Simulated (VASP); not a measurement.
Hf3H:

```
Hf H
1.0
     5.04387    0.00000    0.00000
     0.00000    5.04387    0.00000
     0.00000    0.00000    5.04387
Hf H
6 2
Cartesian
  1.2610 0.0000 2.5219
  3.7829 0.0000 2.5219
  2.5219 1.2610 0.0000
  2.5219 3.7829 0.0000
  0.0000 2.5219 1.2610
  0.0000 2.5219 3.7829
  0.0000 0.0000 0.0000
  2.5219 2.5219 2.5219
```

The cell was generated, and may not be a known phase.

```yaml
Program: VASP 6.6.1
Task: relaxation of cell and atoms
Functional: PBE
Potentials_or_basis: VASP PAW PBE potentials, release 64 (Hf_pv, H)
Cutoff: 500 eV
k_mesh: 3 × 3 × 3
Occupations: gaussian, width 0.2 eV
Spin: no spin polarisation
```

At the start: pressure 20.6 GPa; volume 16.04 Å³/atom.

Where does the relaxation end?

Over 3 steps the energy falls by 171.3 meV/atom and the volume is 19.10 Å³/atom (+19.1 %); space group Pm-3n (No. 223, to 0.1 Å) before and after.

The path:
```
step  energy change (eV)  largest force (eV/Å)  pressure (GPa)  volume (Å³)
   1              0.0000                0.0000           20.58       128.32
   2             -0.9000                0.0000           -7.78       170.52
   3             -1.3703                0.0000           -0.04       152.79
```

Final structure:
```cif
data_structure
_symmetry_space_group_name_H-M 'P 1'
_symmetry_Int_Tables_number 1
_cell_length_a 5.3461
_cell_length_b 5.3461
_cell_length_c 5.3461
_cell_angle_alpha 90.000
_cell_angle_beta 90.000
_cell_angle_gamma 90.000
_cell_volume 152.79
loop_
_atom_site_label
_atom_site_type_symbol
_atom_site_fract_x
_atom_site_fract_y
_atom_site_fract_z
_atom_site_occupancy
Hf1 Hf 0.25000 0.00000 0.50000 1
Hf2 Hf 0.75000 0.00000 0.50000 1
Hf3 Hf 0.50000 0.25000 0.00000 1
Hf4 Hf 0.50000 0.75000 0.00000 1
Hf5 Hf 0.00000 0.50000 0.25000 1
Hf6 Hf 0.00000 0.50000 0.75000 1
H1 H 0.00000 0.00000 0.00000 1
H2 H 0.50000 0.50000 0.50000 1
```

Caveat: the k points lie up to 0.39 Å⁻¹ apart in the final cell, too coarse for converged energies and pressures of a metal; the volume moved by over 15 % at a fixed basis, so the end points are rough.

The PBE cell relaxation behind this (8 atoms in its input) needed 1.8 min on one MPI rank of Intel Xeon (Emerald Rapids). Launch command: `mpirun -np 1 vasp_std > vasp.out`. The host was shared, so the time is rough.
